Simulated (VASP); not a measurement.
# Co (P6_3/mmc) in VASP: further runs

Runs on Co. Level: LDA. Tasks: single point.

Everything below comes from runs of VASP 6.6.1. Logs are shortened: lines on timing, memory, paths and dates and some standing lists are left out, and cuts for length are marked.

## 1. The cell of the first run

It takes space group P6_3/mmc (No. 194, hexagonal). Conventional cell: a = 2.429 Å, b = 2.429 Å, c = 3.918 Å, α = 90.00°, β = 90.00°, γ = 120.00°. Co (site symmetry -6m2) has 12 Co at 2.41 to 2.43 Å within 3.2 Å.

## 2. Single point, LDA (10.01 Å³/atom)

INCAR reads:

```
PREC     = Accurate       # precision mode
ENCUT    = 520            # plane-wave cutoff, eV
EDIFF    = 1E-6           # SCF threshold, eV
ISMEAR   = 0              # smearing method
SIGMA    = 0.15           # smearing width, eV
LREAL    = False          # projectors in reciprocal space
LASPH    = True           # aspherical terms in the spheres
NELM     = 80             # most SCF steps
ALGO     = Fast           # electronic algorithm
ISIF     = 2              # what is computed and relaxed
LWAVE    = False          # write WAVECAR
LCHARG   = True           # write CHGCAR
GGA      = CA             # functional
LELF     = True           # ELF
LVHAR    = True         
NBANDS   = 16             # bands
```

KPOINTS reads:

```
regular mesh
0
Gamma
  24 24 12
```

POSCAR reads:

```
Co
1.0
    2.4287596817      0.0000000000      0.0000000000
   -1.2143798408      2.1033675840      0.0000000000
    0.0000000000      0.0000000000      3.9177515245
Co
2
Direct
    0.6666666667      0.3333333333      0.2500000000
    0.3333333333      0.6666666667      0.7500000000
```

Potentials or basis: VASP PAW LDA potentials, release 64 (Co).

Started as:

```sh
cat potpaw_LDA.64/Co/POTCAR > POTCAR
mpirun -np 1 vasp_std > vasp.out
```

OUTCAR:

```text
PREC = Accurate
   ENCUT = 520
   EDIFF = 1E-6
   ISMEAR = 0
   LREAL = False
   LASPH = True
   NELM = 80
   ISIF = 2
   GGA = CA

 ion  position               nearest neighbor table
   1  0.667  0.333  0.250-   2 2.41   2 2.41   2 2.41   2 2.41   2 2.41   2 2.41
   2  0.333  0.667  0.750-   1 2.41   1 2.41   1 2.41   1 2.41   1 2.41   1 2.41

  LATTYP: Found a hexagonal cell.
 ALAT       =     2.4287596817
 C/A-ratio  =     1.6130667657

  Lattice vectors:

 A1 = (   2.4287596817,   0.0000000000,   0.0000000000)
 A2 = (  -1.2143798408,   2.1033675840,   0.0000000000)
 A3 = (   0.0000000000,   0.0000000000,   3.9177515245)

Analysis of symmetry for initial positions (statically):
=====================================================================
 Subroutine PRICEL returns:
 Original cell was already a primitive cell.

 Routine SETGRP: Setting up the symmetry group for a
 hexagonal supercell.

 Subroutine GETGRP returns: Found 24 space group operations
 (whereof 12 operations were pure point group operations)
 out of a pool of 24 trial point group operations.

The static configuration has the point symmetry D_3d.
 The point group associated with its full space group is D_6h.

Analysis of symmetry for dynamics (positions and initial velocities):
=====================================================================
 Subroutine PRICEL returns:
 Original cell was already a primitive cell.

 Routine SETGRP: Setting up the symmetry group for a
 hexagonal supercell.

 Subroutine GETGRP returns: Found 24 space group operations
 (whereof 12 operations were pure point group operations)
 out of a pool of 24 trial point group operations.

The dynamic configuration has the point symmetry D_3d.
 The point group associated with its full space group is D_6h.

 Subroutine INISYM returns: Found 24 space group operations
 (whereof 12 operations are pure point group operations),
 and found     1 'primitive' translations

----------------------------------------------------------------------------------------

                                     Primitive cell

  volume of cell :      20.0141

  direct lattice vectors                    reciprocal lattice vectors
     2.428759682  0.000000000  0.000000000     0.411732790  0.237714037  0.000000000
    -1.214379841  2.103367584  0.000000000     0.000000000  0.475428074  0.000000000
     0.000000000  0.000000000  3.917751524     0.000000000  0.000000000  0.255248449

  length of vectors
     2.428759682  2.428759682  3.917751524     0.475428074  0.475428074  0.255248449

  position of ions in fractional coordinates (direct lattice)
     0.666666667  0.333333333  0.250000000
     0.333333333  0.666666667  0.750000000

  ion indices of the primitive-cell ions
   primitive index   ion index
                 1           1
                 2           2

----------------------------------------------------------------------------------------

 KPOINTS: regular mesh

Automatic generation of k-mesh.
 Grid dimensions read from file:
 generate k-points for:   24   24   12

 Generating k-lattice:

  Cartesian coordinates                     Fractional coordinates (reciprocal lattice)
     0.017155533  0.009904752  0.000000000     0.041666667  0.000000000  0.000000000
     0.000000000  0.019809503  0.000000000     0.000000000  0.041666667  0.000000000
     0.000000000  0.000000000  0.021270704     0.000000000  0.000000000  0.083333333

  Length of vectors
     0.019809503  0.019809503  0.021270704

  Shift w.r.t. Gamma in fractional coordinates (k-lattice)
     0.000000000  0.000000000  0.000000000

 Subroutine IBZKPT returns following result:
 ===========================================

 Found    427 irreducible k-points:

 Following reciprocal coordinates:
            Coordinates               Weight
  0.000000  0.000000  0.000000      1.000000
  0.041667 -0.000000  0.000000      6.000000
  0.083333 -0.000000  0.000000      6.000000
  0.125000 -0.000000  0.000000      6.000000
  0.166667 -0.000000  0.000000      6.000000
  0.208333 -0.000000  0.000000      6.000000
[... 16 lines left out ...]
  0.416667  0.041667  0.000000     12.000000
  0.458333  0.041667  0.000000     12.000000
 [... further k-points ...]
   k-points           NKPTS =    427   k-points in BZ     NKDIM =    427   number of bands    NBANDS=     16
   number of dos      NEDOS =    301   number of ions     NIONS =      2
   total plane-waves  NPLWV =   9720
   dimension x,y,z NGX =    18 NGY =   18 NGZ =   30
   dimension x,y,z NGXF=    36 NGYF=   36 NGZF=   60
   ions per type =               2
   NGX,Y,Z   is equivalent  to a cutoff of  12.32, 12.32, 12.73 a.u.
   NGXF,Y,Z  is equivalent  to a cutoff of  24.64, 24.64, 25.46 a.u.
 SYSTEM =  unknown system
   PREC   = accura    normal or accurate (medium, high low for compatibility)
   ISTART =      0    job   : 0-new  1-cont  2-samecut
   ICHARG =      2    charge: 1-file 2-atom 10-const
   ISPIN  =      1    spin polarized calculation?
   LNONCOLLINEAR =      F non collinear calculations
   LSORBIT =      F    spin-orbit coupling
   LASPH  =      T    aspherical Exc in radial PAW
   ENCUT  =  520.0 eV  38.22 Ry    6.18 a.u.   4.52  4.52  7.28*2*pi/ulx,y,z
   NELM   =     80;   NELMIN=  2; NELMDL= -5     # of ELM steps
   EDIFF  = 0.1E-05   stopping-criterion for ELM
   LREAL  =      F    real-space projection
   EDIFFG = 0.1E-04   stopping-criterion for IOM
   NSW    =      0    number of steps for IOM
   IBRION =     -1    ionic relax: 0-MD 1-quasi-New 2-CG
   NFREE  =      0    steps in history (QN), initial steepest desc. (CG)
   ISIF   =      2    stress and relaxation
   ISYM   =      2    0-nonsym 1-usesym 2-fastsym
   POTIM  = 0.5000    time-step for ionic-motion
   TEBEG  =    0.0;   TEEND  =   0.0 temperature during run
   PSTRESS=    0.0 pullay stress
   NELECT =      18.0000    total number of electrons
   NUPDOWN=      -1.0000    fix difference up-down
   EMIN   =  10.00;   EMAX   =-10.00  energy-range for DOS
   EFERMI =   0.00;   METHOD = LEGACY
   ISMEAR =     0;   SIGMA  =   0.15  broadening in eV -4-tet -1-fermi 0-gaus
   EFERMI_NEDOS =   21; number of points for ismear=-14 and -15
   IALGO  =     68    algorithm
   IMIX   =      4    mixing-type and parameters
     AMIX     =   0.40;   BMIX     =  1.00
     AMIX_MAG =   1.60;   BMIX_MAG =  1.00
  volume/ion in A,a.u.               =      10.01        67.53
  Fermi-wavevector in a.u.,A,eV,Ry     =   1.580229  2.986201 33.975446  2.497125
  Thomas-Fermi vector in A             =   2.680489
   LORBIT       =      0    0 simple, 1 ext, 2 COOP (PROOUT), +10 PAW based schemes
   GGA     = CA    functional components
   LHFCALC =     F    Hartree Fock is set to
   AEXX    =    0.0000 exact exchange contribution
   IVDW    =     0    specifies the selected vdW correction
   LEPSILON=     F    determine dielectric tensor
   LRPA    =     F    only Hartree local field effects (RPA)
 non-spin polarized calculation
 RMM-DIIS sequential band-by-band and
 Gauss-broadening in eV      SIGMA  =   0.15
  energy-cutoff  :      520.00
  volume of cell :       20.01
 maximum number of plane-waves:       559
   NGX =  9   NGY =  9   NGZ = 15

 number of electron      17.9999992 magnetization

 Free energy of the ion-electron system (eV)
  ---------------------------------------------------
  ext. energy  EPLUGINS =         0.00000000
  ---------------------------------------------------
  free energy    TOTEN  =       -16.07393394 eV

  energy without entropy =      -16.01373441  energy(sigma->0) =      -16.04383418

 E-fermi :  11.1436     XC(G=0): -14.2347

 val. band max:       11.1422655700   @ k =   0.0833   0.0417   0.3333
 cond. band min:      11.1447006227   @ k =   0.1250  -0.0000   0.3333
 fundamental gap:      0.0024350527
 Fermi energy:        11.1436018070

 k-point     1 :       0.0000    0.0000    0.0000
  band No.  band energies     occupation
      1       1.8078      2.00000
      2       6.0301      2.00000
      3       9.1035      2.00000
      4       9.1390      2.00000
      5       9.1390      2.00000
      6       9.5246      2.00000
[... 8 lines left out ...]
     15      37.1454      0.00000
     16      37.4686      0.00000

 k-point     2 :       0.0417   -0.0000    0.0000
  band No.  band energies     occupation
      1       1.8729      2.00000
      2       6.0728      2.00000
      3       8.9925      2.00000
      4       9.1727      2.00000
      5       9.2387      2.00000
      6       9.5062      2.00000
[... 8 lines left out ...]
     15      35.7329      0.00000
     16      36.2820      0.00000

 k-point     3 :       0.0833   -0.0000    0.0000
  band No.  band energies     occupation
      1       2.0665      2.00000
      2       6.1962      2.00000
      3       8.8448      2.00000
      4       9.2724      2.00000
      5       9.3472      2.00000
      6       9.4638      2.00000
[... 8 lines left out ...]
     15      34.6831      0.00000
     16      34.9606      0.00000

 k-point     4 :       0.1250   -0.0000    0.0000
  band No.  band energies     occupation
      1       2.3836      2.00000
      2       6.3854      2.00000
      3       8.6763      2.00000
      4       9.2105      2.00000
      5       9.3386      2.00000
      6       9.4339      2.00000
[... 8 lines left out ...]
     15      33.6624      0.00000
     16      34.1448      0.00000

 k-point     5 :       0.1667   -0.0000    0.0000
  band No.  band energies     occupation
      1       2.8144      2.00000
      2       6.6116      2.00000
      3       8.5016      2.00000
      4       8.7257      2.00000
      5       9.2466      2.00000
      6       9.6282      2.00000
[... 8 lines left out ...]
     15      32.4272      0.00000
     16      33.7251      0.00000

 k-point     6 :       0.2083   -0.0000    0.0000
  band No.  band energies     occupation
      1       3.3437      2.00000
      2       6.8269      2.00000
      3       8.2868      2.00000
      4       8.3493      2.00000
      5       9.1605      2.00000
      6       9.5016      2.00000
[... 8 lines left out ...]
     15      31.2709      0.00000
     16      33.2571      0.00000
[... 267 lines left out ...]
 k-point    21 :       0.3333    0.0417    0.0000
  band No.  band energies     occupation
      1       5.5336      2.00000
      2       6.8858      2.00000
      3       7.2041      2.00000
      4       8.3119      2.00000
      5       9.0598      2.00000
      6       9.3086      2.00000
[... 8 lines left out ...]
     15      27.5123      0.00000
     16      28.5031      0.00000

 k-point    22 :       0.3750    0.0417    0.0000
  band No.  band energies     occupation
      1       5.9938      2.00000
      2       6.7723      2.00000
      3       7.0304      2.00000
      4       8.4606      2.00000
      5       8.9934      2.00000
      6       9.2605      2.00000
[... 8 lines left out ...]
     15      26.9288      0.00000
     16      27.1588      0.00000

 k-point    23 :       0.4167    0.0417    0.0000
  band No.  band energies     occupation
      1       6.2943      2.00000
      2       6.6691      2.00000
      3       6.9147      2.00000
      4       8.6396      2.00000
      5       8.9493      2.00000
      6       9.1981      2.00000
[... 8 lines left out ...]
     15      25.9752      0.00000
     16      26.4729      0.00000

 k-point    24 :       0.4583    0.0417    0.0000
  band No.  band energies     occupation
      1       6.4658      2.00000
      2       6.5778      2.00000
      3       6.8569      2.00000
      4       8.7648      2.00000
      5       8.9275      2.00000
      6       9.1653      2.00000
[... 8 lines left out ...]
     15      25.1507      0.00000
     16      26.1392      0.00000

 [... further k-points ...]

------------------------ aborting loop because EDIFF is reached ----------------------------------------

  FORCE on cell =-STRESS in cart. coord.  units (eV):
  Direction    XX          YY          ZZ          XY          YZ          ZX
  --------------------------------------------------------------------------------------
  -------------------------------------------------------------------------------------
  Total       -1.4016669     -1.4016669     -1.4582698     -0.0000000     -0.0000000      0.0000000
  in kB     -112.2066972   -112.2066971   -116.7378966     -0.0000000     -0.0000000      0.0000000
  external PRESSURE =    -113.7170970 kB  Pullay stress =       0.0000000 kB

 VOLUME and BASIS-vectors are now :
 -----------------------------------------------------------------------------
  energy-cutoff  :      520.00
  volume of cell :       20.01
      direct lattice vectors                 reciprocal lattice vectors
     2.428759682  0.000000000  0.000000000     0.411732790  0.237714037  0.000000000
    -1.214379841  2.103367584  0.000000000     0.000000000  0.475428074  0.000000000
     0.000000000  0.000000000  3.917751524     0.000000000  0.000000000  0.255248449

 POSITION                                       TOTAL-FORCE (eV/Angst)
 -----------------------------------------------------------------------------------
      1.21438      0.70112      0.97944         0.000000      0.000000      0.000000
     -0.00000      1.40225      2.93831        -0.000000     -0.000000      0.000000
 -----------------------------------------------------------------------------------
    total drift:                                0.000000     -0.000000     -0.000000

  FREE ENERGIE OF THE ION-ELECTRON SYSTEM (eV)
  ---------------------------------------------------
  free  energy   TOTEN  =       -16.0739339448 eV

  energy  without entropy=      -16.0137344119  energy(sigma->0) =      -16.04383418
```

Wall time 85 s (1 thread of Intel Xeon Platinum 8488C (Sapphire Rapids), shared host); peak memory 0.22 GiB.

What came out:

```
Free energy            : -16.0739 eV
Pressure               : -11.4 GPa
Band gap on the k mesh : zero (bands 9 and 10 overlap by 1.62 eV)
```

Stress tensor (GPa, compression positive):
```
-11.22   0.00   0.00
  0.00 -11.22   0.00
  0.00   0.00 -11.67
```

Levels at points of the mesh, in eV from the Fermi level:
```csv
k point,band 6,band 7,band 8,band 9,band 10,band 11,band 12,band 13
"(0.00, 0.00, 0.00)",-1.62,-1.62,-1.22,-1.22,-0.04,0.10,0.10,7.58
"(0.50, 0.00, 0.00)",-1.98,-1.57,0.26,0.38,0.44,2.07,4.17,10.57
"(0.00, 0.00, 0.50)",-2.09,-2.09,-2.09,-0.26,-0.26,-0.26,-0.26,16.24
"(0.50, 0.00, 0.50)",-1.07,-0.38,-0.38,0.37,0.37,1.99,1.99,8.42
```

Caveat: the cell stands under tension; the run has no spin polarisation.

[end of part 1 of 2]
